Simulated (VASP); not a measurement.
# BaF2 (Fm-3m) in VASP: further runs

BaF2 is run at these levels: PBE; tasks: single point.

Program: VASP 6.6.1. These are calculated values, not measurements. Logs are shortened: lines on timing, memory, paths and dates and some standing lists are left out, and cuts for length are marked.

### 1 The cell of the first run

It takes space group Fm-3m (No. 225, cubic). Conventional cell: a = 6.200 Å, b = 6.200 Å, c = 6.200 Å, α = 90.00°, β = 90.00°, γ = 90.00°. Within 3.5 Å of Ba (site symmetry m-3m) lie 8 F at 2.68 Å. Within 3.5 Å of F (site symmetry -43m) lie 4 Ba at 2.68 Å and 6 F at 3.10 Å.

### 2 Single point, PBE

INCAR

```
SYSTEM = BaF2
PREC = Accurate ; ENCUT = 600
EDIFF = 1E-6 ; ISMEAR = 0
SIGMA = 0.016 ; LREAL = .False.
LASPH = .True. ; NELM = 120
ALGO = Normal ; ISIF = 2
LWAVE = .False. ; LCHARG = .True.
GGA = PE ; LELF = .True.
LVHAR = .True. ; NBANDS = 19
GGA_COMPAT = .False.
```

KPOINTS

```
regular mesh
0
Gamma
  8 8 8
  0 0 0
```

POSCAR

```
BaF2
1.0
    0.0000000000      3.1000500000      3.1000500000
    3.1000500000      0.0000000000      3.1000500000
    3.1000500000      3.1000500000      0.0000000000
Ba F
1 2
Direct
    0.0000000000      0.0000000000      0.0000000000
    0.7500000000      0.7500000000      0.7500000000
    0.2500000000      0.2500000000      0.2500000000
```

Potentials or basis: VASP PAW PBE potentials, release 64 (Ba_sv, F).

On the command line:

```bash
$ cat potpaw_PBE.64/Ba_sv/POTCAR potpaw_PBE.64/F/POTCAR > POTCAR
$ mpirun -np 1 vasp_std > vasp.out
```

OUTCAR:

```text
SYSTEM = BaF2
   PREC = Accurate
   ENCUT = 600
   EDIFF = 1E-6
   ISMEAR = 0
   LREAL = .False.
   LASPH = .True.
   NELM = 120
   ISIF = 2
   GGA = PE

 ion  position               nearest neighbor table
   1  0.000  0.000  0.000-   2 2.68   2 2.68   2 2.68   3 2.68   3 2.68   3 2.68   2 2.68   3 2.68

   2  0.750  0.750  0.750-   1 2.68   1 2.68   1 2.68   1 2.68
   3  0.250  0.250  0.250-   1 2.68   1 2.68   1 2.68   1 2.68

  LATTYP: Found a face centered cubic cell.
 ALAT       =     6.2001000000

  Lattice vectors:

 A1 = (   0.0000000000,   3.1000500000,   3.1000500000)
 A2 = (   3.1000500000,   0.0000000000,   3.1000500000)
 A3 = (   3.1000500000,   3.1000500000,   0.0000000000)

Analysis of symmetry for initial positions (statically):
=====================================================================
 Subroutine PRICEL returns:
 Original cell was already a primitive cell.

 Routine SETGRP: Setting up the symmetry group for a
 face centered cubic supercell.

 Subroutine GETGRP returns: Found 48 space group operations
 (whereof 48 operations were pure point group operations)
 out of a pool of 48 trial point group operations.

The static configuration has the point symmetry O_h .

Analysis of symmetry for dynamics (positions and initial velocities):
=====================================================================
 Subroutine PRICEL returns:
 Original cell was already a primitive cell.

 Routine SETGRP: Setting up the symmetry group for a
 face centered cubic supercell.

 Subroutine GETGRP returns: Found 48 space group operations
 (whereof 48 operations were pure point group operations)
 out of a pool of 48 trial point group operations.

The dynamic configuration has the point symmetry O_h .

 Subroutine INISYM returns: Found 48 space group operations
 (whereof 48 operations are pure point group operations),
 and found     1 'primitive' translations

----------------------------------------------------------------------------------------

                                     Primitive cell

  volume of cell :      59.5849

  direct lattice vectors                    reciprocal lattice vectors
     0.000000000  3.100050000  3.100050000    -0.161287721  0.161287721  0.161287721
     3.100050000  0.000000000  3.100050000     0.161287721 -0.161287721  0.161287721
     3.100050000  3.100050000  0.000000000     0.161287721  0.161287721 -0.161287721

  length of vectors
     4.384132754  4.384132754  4.384132754     0.279358528  0.279358528  0.279358528

  position of ions in fractional coordinates (direct lattice)
     0.000000000  0.000000000  0.000000000
     0.750000000  0.750000000  0.750000000
     0.250000000  0.250000000  0.250000000

  ion indices of the primitive-cell ions
   primitive index   ion index
                 1           1
                 2           2
                 3           3

----------------------------------------------------------------------------------------

 KPOINTS: regular mesh

Automatic generation of k-mesh.
 Grid dimensions read from file:
 generate k-points for:    8    8    8

 Generating k-lattice:

  Cartesian coordinates                     Fractional coordinates (reciprocal lattice)
    -0.020160965  0.020160965  0.020160965     0.125000000  0.000000000  0.000000000
     0.020160965 -0.020160965  0.020160965     0.000000000  0.125000000  0.000000000
     0.020160965  0.020160965 -0.020160965     0.000000000  0.000000000  0.125000000

  Length of vectors
     0.034919816  0.034919816  0.034919816

  Shift w.r.t. Gamma in fractional coordinates (k-lattice)
     0.000000000  0.000000000  0.000000000

 Subroutine IBZKPT returns following result:
 ===========================================

 Found     29 irreducible k-points:

 Following reciprocal coordinates:
            Coordinates               Weight
  0.000000  0.000000  0.000000      1.000000
  0.125000  0.000000  0.000000      8.000000
  0.250000  0.000000  0.000000      8.000000
  0.375000  0.000000  0.000000      8.000000
  0.500000  0.000000  0.000000      4.000000
  0.125000  0.125000  0.000000      6.000000
[... 16 lines left out ...]
  0.500000  0.250000  0.125000     48.000000
 -0.375000  0.250000  0.125000     24.000000
 [... further k-points ...]
   k-points           NKPTS =     29   k-points in BZ     NKDIM =     29   number of bands    NBANDS=     19
   number of dos      NEDOS =    301   number of ions     NIONS =      3
   total plane-waves  NPLWV =  46656
   dimension x,y,z NGX =    36 NGY =   36 NGZ =   36
   dimension x,y,z NGXF=    72 NGYF=   72 NGZF=   72
   ions per type =               1   2
   NGX,Y,Z   is equivalent  to a cutoff of  13.65, 13.65, 13.65 a.u.
   NGXF,Y,Z  is equivalent  to a cutoff of  27.30, 27.30, 27.30 a.u.
 SYSTEM =  BaF2
   PREC   = accura    normal or accurate (medium, high low for compatibility)
   ISTART =      0    job   : 0-new  1-cont  2-samecut
   ICHARG =      2    charge: 1-file 2-atom 10-const
   ISPIN  =      1    spin polarized calculation?
   LNONCOLLINEAR =      F non collinear calculations
   LSORBIT =      F    spin-orbit coupling
   LASPH  =      T    aspherical Exc in radial PAW
   ENCUT  =  600.0 eV  44.10 Ry    6.64 a.u.   8.76  8.76  8.76*2*pi/ulx,y,z
   NELM   =    120;   NELMIN=  2; NELMDL= -5     # of ELM steps
   EDIFF  = 0.1E-05   stopping-criterion for ELM
   LREAL  =      F    real-space projection
   EDIFFG = 0.1E-04   stopping-criterion for IOM
   NSW    =      0    number of steps for IOM
   IBRION =     -1    ionic relax: 0-MD 1-quasi-New 2-CG
   NFREE  =      0    steps in history (QN), initial steepest desc. (CG)
   ISIF   =      2    stress and relaxation
   ISYM   =      2    0-nonsym 1-usesym 2-fastsym
   POTIM  = 0.5000    time-step for ionic-motion
   TEBEG  =    0.0;   TEEND  =   0.0 temperature during run
   PSTRESS=    0.0 pullay stress
   NELECT =      24.0000    total number of electrons
   NUPDOWN=      -1.0000    fix difference up-down
   EMIN   =  10.00;   EMAX   =-10.00  energy-range for DOS
   EFERMI =   0.00;   METHOD = LEGACY
   ISMEAR =     0;   SIGMA  =   0.02  broadening in eV -4-tet -1-fermi 0-gaus
   EFERMI_NEDOS =   21; number of points for ismear=-14 and -15
   IALGO  =     38    algorithm
   IMIX   =      4    mixing-type and parameters
     AMIX     =   0.40;   BMIX     =  1.00
     AMIX_MAG =   1.60;   BMIX_MAG =  1.00
  volume/ion in A,a.u.               =      19.86       134.03
  Fermi-wavevector in a.u.,A,eV,Ry     =   1.209019  2.284715 19.888011  1.461728
  Thomas-Fermi vector in A             =   2.344609
   LORBIT       =      0    0 simple, 1 ext, 2 COOP (PROOUT), +10 PAW based schemes
   GGA     = PE    functional components
   LHFCALC =     F    Hartree Fock is set to
   AEXX    =    0.0000 exact exchange contribution
   IVDW    =     0    specifies the selected vdW correction
   LEPSILON=     F    determine dielectric tensor
   LRPA    =     F    only Hartree local field effects (RPA)
 non-spin polarized calculation
 Gauss-broadening in eV      SIGMA  =   0.02
  energy-cutoff  :      600.00
  volume of cell :       59.58
 maximum number of plane-waves:      2012
   NGX = 17   NGY = 17   NGZ = 17

 number of electron      24.0000002 magnetization

 Free energy of the ion-electron system (eV)
  ---------------------------------------------------
  ext. energy  EPLUGINS =         0.00000000
  ---------------------------------------------------
  free energy    TOTEN  =       -17.11273427 eV

  energy without entropy =      -17.11273427  energy(sigma->0) =      -17.11273427

 E-fermi :  -1.9932     XC(G=0):  -8.7007

 val. band max:       -2.0724690513   @ k =  -0.2500   0.2500   0.0000
 cond. band min:       4.6915782691   @ k =   0.0000   0.0000   0.0000
 fundamental gap:      6.7640473204
 Fermi energy:        -1.9932091549

 k-point     1 :       0.0000    0.0000    0.0000
  band No.  band energies     occupation
      1     -25.1717      2.00000
      2     -21.0054      2.00000
      3     -20.9570      2.00000
      4     -10.0092      2.00000
      5     -10.0092      2.00000
      6     -10.0092      2.00000
[... 11 lines left out ...]
     18       9.3134      0.00000
     19      13.3726      0.00000

 k-point     2 :       0.1250    0.0000    0.0000
  band No.  band energies     occupation
      1     -25.1424      2.00000
      2     -21.0209      2.00000
      3     -20.9933      2.00000
      4     -10.0374      2.00000
      5     -10.0334      2.00000
      6     -10.0334      2.00000
[... 11 lines left out ...]
     18       9.3269      0.00000
     19      12.7037      0.00000

 k-point     3 :       0.2500    0.0000    0.0000
  band No.  band energies     occupation
      1     -25.0691      2.00000
      2     -21.1008      2.00000
      3     -21.0414      2.00000
      4     -10.0984      2.00000
      5     -10.0903      2.00000
      6     -10.0903      2.00000
[... 11 lines left out ...]
     18       9.3770      0.00000
     19      11.6901      0.00000

 k-point     4 :       0.3750    0.0000    0.0000
  band No.  band energies     occupation
      1     -24.9919      2.00000
      2     -21.2035      2.00000
      3     -21.0711      2.00000
      4     -10.1509      2.00000
      5     -10.1452      2.00000
      6     -10.1452      2.00000
[... 407 lines left out ...]
     18       9.7235      0.00000
     19      12.3108      0.00000

 k-point    23 :       0.5000    0.2500    0.1250
  band No.  band energies     occupation
      1     -24.9489      2.00000
      2     -21.2104      2.00000
      3     -21.1367      2.00000
      4     -10.2693      2.00000
      5     -10.1976      2.00000
      6     -10.0682      2.00000
[... 11 lines left out ...]
     18      10.2064      0.00000
     19      11.9796      0.00000

 k-point    24 :      -0.3750    0.2500    0.1250
  band No.  band energies     occupation
      1     -24.9216      2.00000
      2     -21.2379      2.00000
      3     -21.1549      2.00000
      4     -10.2953      2.00000
      5     -10.1464      2.00000
      6     -10.1457      2.00000
[... 11 lines left out ...]
     18      10.5128      0.00000
     19      11.8434      0.00000

 [... further k-points ...]

------------------------ aborting loop because EDIFF is reached ----------------------------------------

  FORCE on cell =-STRESS in cart. coord.  units (eV):
  Direction    XX          YY          ZZ          XY          YZ          ZX
  --------------------------------------------------------------------------------------
  -------------------------------------------------------------------------------------
  Total        0.8469416      0.8469416      0.8469416      0.0000000     -0.0000000      0.0000000
  in kB       22.7734032     22.7734032     22.7734032      0.0000000     -0.0000000      0.0000000
  external PRESSURE =      22.7734032 kB  Pullay stress =       0.0000000 kB

 VOLUME and BASIS-vectors are now :
 -----------------------------------------------------------------------------
  energy-cutoff  :      600.00
  volume of cell :       59.58
      direct lattice vectors                 reciprocal lattice vectors
     0.000000000  3.100050000  3.100050000    -0.161287721  0.161287721  0.161287721
     3.100050000  0.000000000  3.100050000     0.161287721 -0.161287721  0.161287721
     3.100050000  3.100050000  0.000000000     0.161287721  0.161287721 -0.161287721

 POSITION                                       TOTAL-FORCE (eV/Angst)
 -----------------------------------------------------------------------------------
      0.00000      0.00000      0.00000         0.000000     -0.000000     -0.000000
      4.65008      4.65008      4.65008        -0.000000     -0.000000     -0.000000
      1.55002      1.55002      1.55002         0.000000      0.000000      0.000000
 -----------------------------------------------------------------------------------
    total drift:                                0.000000      0.000000      0.000000

  FREE ENERGIE OF THE ION-ELECTRON SYSTEM (eV)
  ---------------------------------------------------
  free  energy   TOTEN  =       -17.1127342691 eV

  energy  without entropy=      -17.1127342691  energy(sigma->0) =      -17.11273427
```

Run time: 53 s. Hardware: 1 thread of Intel Xeon 8259CL, shared host; peak memory 0.22 GiB.

What came out:

```
Free energy            : -17.1127 eV
Pressure               : 2.3 GPa
Band gap on the k mesh : 6.76 eV (least direct gap 6.84 eV)
```

Caveat: spin-orbit coupling is left out, which moves the levels of the heavy elements. A k mesh can miss the band edges.

### 3 Single point, PBE

INCAR

```
  PREC = Accurate
  ENCUT = 600
  EDIFF = 1E-6
  ISMEAR = 0
  SIGMA = 0.017
  LREAL = False
  LASPH = True
  NELM = 120
  ALGO = Normal
  ISIF = 2
  LWAVE = False
  LCHARG = True
  GGA = PE
  LELF = True
  LVHAR = True
  NBANDS = 19
  GGA_COMPAT = False
```

KPOINTS

```
regular mesh
0
Gamma
  8 8 8
```

POSCAR is that of step 2.

Potentials or basis: VASP PAW PBE potentials, release 64 (Ba_sv, F).

On the command line:

```bash
$ cat potpaw_PBE.64/Ba_sv/POTCAR potpaw_PBE.64/F/POTCAR > POTCAR
$ mpirun -np 1 vasp_std > vasp.out
```

OUTCAR:

```text
PREC = Accurate
   ENCUT = 600
   EDIFF = 1E-6
   ISMEAR = 0
   LREAL = False
   LASPH = True
   NELM = 120
   ISIF = 2
   GGA = PE

 ion  position               nearest neighbor table
   1  0.000  0.000  0.000-   2 2.68   2 2.68   2 2.68   3 2.68   3 2.68   3 2.68   2 2.68   3 2.68

   2  0.750  0.750  0.750-   1 2.68   1 2.68   1 2.68   1 2.68
   3  0.250  0.250  0.250-   1 2.68   1 2.68   1 2.68   1 2.68

  LATTYP: Found a face centered cubic cell.
 ALAT       =     6.2001000000

  Lattice vectors:

 A1 = (   0.0000000000,   3.1000500000,   3.1000500000)
 A2 = (   3.1000500000,   0.0000000000,   3.1000500000)
 A3 = (   3.1000500000,   3.1000500000,   0.0000000000)

Analysis of symmetry for initial positions (statically):
=====================================================================
 Subroutine PRICEL returns:
 Original cell was already a primitive cell.

 Routine SETGRP: Setting up the symmetry group for a
 face centered cubic supercell.

 Subroutine GETGRP returns: Found 48 space group operations
 (whereof 48 operations were pure point group operations)
 out of a pool of 48 trial point group operations.
[... 164 lines left out ...]

 E-fermi :  -1.9932     XC(G=0):  -8.7007

 val. band max:       -2.0724690513   @ k =  -0.2500   0.2500   0.0000
 cond. band min:       4.6915782691   @ k =   0.0000   0.0000   0.0000
 fundamental gap:      6.7640473204
 Fermi energy:        -1.9932091549

 k-point     1 :       0.0000    0.0000    0.0000
  band No.  band energies     occupation
      1     -25.1717      2.00000
      2     -21.0054      2.00000
      3     -20.9570      2.00000
      4     -10.0092      2.00000
      5     -10.0092      2.00000
      6     -10.0092      2.00000
[... 505 lines left out ...]
      6     -10.1457      2.00000
[... 11 lines left out ...]
     18      10.5128      0.00000
     19      11.8434      0.00000

 [... further k-points ...]

------------------------ aborting loop because EDIFF is reached ----------------------------------------

  FORCE on cell =-STRESS in cart. coord.  units (eV):
  Direction    XX          YY          ZZ          XY          YZ          ZX
  --------------------------------------------------------------------------------------
  -------------------------------------------------------------------------------------
  Total        0.8469416      0.8469416      0.8469416      0.0000000      0.0000000     -0.0000000
  in kB       22.7734032     22.7734032     22.7734032      0.0000000      0.0000000     -0.0000000
  external PRESSURE =      22.7734032 kB  Pullay stress =       0.0000000 kB

 VOLUME and BASIS-vectors are now :
 -----------------------------------------------------------------------------
  energy-cutoff  :      600.00
  volume of cell :       59.58
      direct lattice vectors                 reciprocal lattice vectors
     0.000000000  3.100050000  3.100050000    -0.161287721  0.161287721  0.161287721
     3.100050000  0.000000000  3.100050000     0.161287721 -0.161287721  0.161287721
     3.100050000  3.100050000  0.000000000     0.161287721  0.161287721 -0.161287721

 POSITION                                       TOTAL-FORCE (eV/Angst)
 -----------------------------------------------------------------------------------
      0.00000      0.00000      0.00000         0.000000      0.000000     -0.000000
      4.65008      4.65008      4.65008         0.000000      0.000000      0.000000
      1.55002      1.55002      1.55002        -0.000000     -0.000000     -0.000000
 -----------------------------------------------------------------------------------
    total drift:                                0.000000      0.000000      0.000000

  FREE ENERGIE OF THE ION-ELECTRON SYSTEM (eV)
  ---------------------------------------------------
  free  energy   TOTEN  =       -17.1127342690 eV

  energy  without entropy=      -17.1127342690  energy(sigma->0) =      -17.11273427
```

Run time: 51 s. Hardware: 1 thread of Intel Xeon 8259CL, shared host; peak memory 0.22 GiB.

Results:

| Quantity | Value |
| --- | --- |
| Free energy | -17.1127 eV |
| Pressure | 2.3 GPa |
| Band gap on the k mesh | 6.76 eV (least direct gap 6.84 eV) |

Levels at points of the mesh, in eV from the valence-band top:
| k point | band 10 | band 11 | band 12 | band 13 | band 14 | band 15 |
| --- | --- | --- | --- | --- | --- | --- |
| (0.00, 0.00, 0.00) | -0.08 | -0.08 | -0.08 | 6.76 | 9.18 | 9.18 |
| (0.50, 0.00, 0.00) | -0.35 | -0.17 | -0.17 | 9.10 | 9.17 | 9.17 |
| (0.50, 0.50, 0.00) | -0.33 | -0.33 | -0.13 | 7.24 | 9.00 | 10.66 |

Caveat: spin-orbit coupling is left out, which moves the levels of the heavy elements. A k mesh can miss the band edges.

(Continued in part 2 of 2.)
